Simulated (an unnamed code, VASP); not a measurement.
**Two plane-wave programs on Ni**

File INCAR:

```
SYSTEM = Ni
PREC = Accurate
ENCUT = 520
EDIFF = 1E-6
ISMEAR = -1
SIGMA = 0.05
LREAL = .FALSE.
LASPH = .TRUE.
NELM = 150
ALGO = Normal
ISIF = 2
LWAVE = .FALSE.
LCHARG = .TRUE.
ISPIN = 2
MAGMOM = -0.533 -0.533
LORBIT = 11
LMAXMIX = 4
GGA = B5
ALDAX = 1.0
AGGAX = 1.0
AGGAC = 1.0
ALDAC = 0.0
LELF = .TRUE.
LVHAR = .TRUE.
NBANDS = 21
```

KPOINTS

```
regular mesh
0
G
  13 13 13
  0 0 0
```

File POSCAR:

```
Ni
1.0
    0.0000000000      2.2655248367      2.2655248367
    2.2655248367      0.0000000000      2.2655248367
    2.2655248367      2.2655248367      0.0000000000
Ni
2
Direct
    0.0000000000      0.0000000000      0.0000000000
    0.5000000000      0.5000000000      0.5000000000
```

Input for the unnamed code:

```yaml
crystal:
  lattice:
    - [0.0, 2.2655248367, 2.2655248367]
    - [2.2655248367, 0.0, 2.2655248367]
    - [2.2655248367, 2.2655248367, 0.0]
  atoms:
    - { symbol: Ni, position: [0.0, 0.0, 0.0], spin: -0.533 }
    - { symbol: Ni, position: [0.5, 0.5, 0.5], spin: -0.533 }
hamiltonian:
  xc: blyp
  pseudopotentials:
    kind: paw
    paw:
      Ni: "pseudopotentials/Ni.paw"
basis:
  ecutwfc: 420
  fft_grid_basis: typed
kpoints:
  mp_grid: { grid: [13, 13, 13], shift: [0, 0, 0] }
magnetization:
  spin_polarized: true
scf:
  occupations: { method: fermi_dirac, width: 0.05 }
  lower_state_search: "off"
output:
  stress: true
```

Alike in both runs: task single point; functional BLYP; k mesh 13 × 13 × 13; occupations fermi-dirac, width 0.05 eV; collinear spin.

|  | VASP | unnamed code |
| --- | --- | --- |
| version | VASP 6.6.1 | unnamed code |
| potentials or method | VASP PAW PBE potentials, release 64 (Ni) | plane waves (420 eV) with PAW, scalar-relativistic |
| plane-wave cutoff (eV) | 520 | 420 |
| valence electrons in the cell | 20 | 36 |

|  | VASP | unnamed code | unnamed code less VASP |
| --- | --- | --- | --- |
| pressure (GPa) | 22.3 | 22.5 | +0.14 |
| net moment per atom (μB) | 0.42 | 0.43 | +0.014 |
| size of the moment on the site where the two differ most (μB) | 0.42 | 0.44 | +0.020 |

VASP's potentials were made for PBE, not for BLYP. Site moments also hang on the region over which each program counts them. The functional is the same, so the differences come from potentials, cutoffs and numerics. VASP's potentials hold 20 valence electrons a cell and the unnamed code's 36, so a difference there can come from the potentials and not from the codes.

How long it took:

- unnamed code: 3.8 s of wall time on 2 threads of an Arm Neoverse V2.

Each time is that of a single run on a shared host, so it is rough. A run may also have computed things that aren't shown. The unnamed code was a development build.
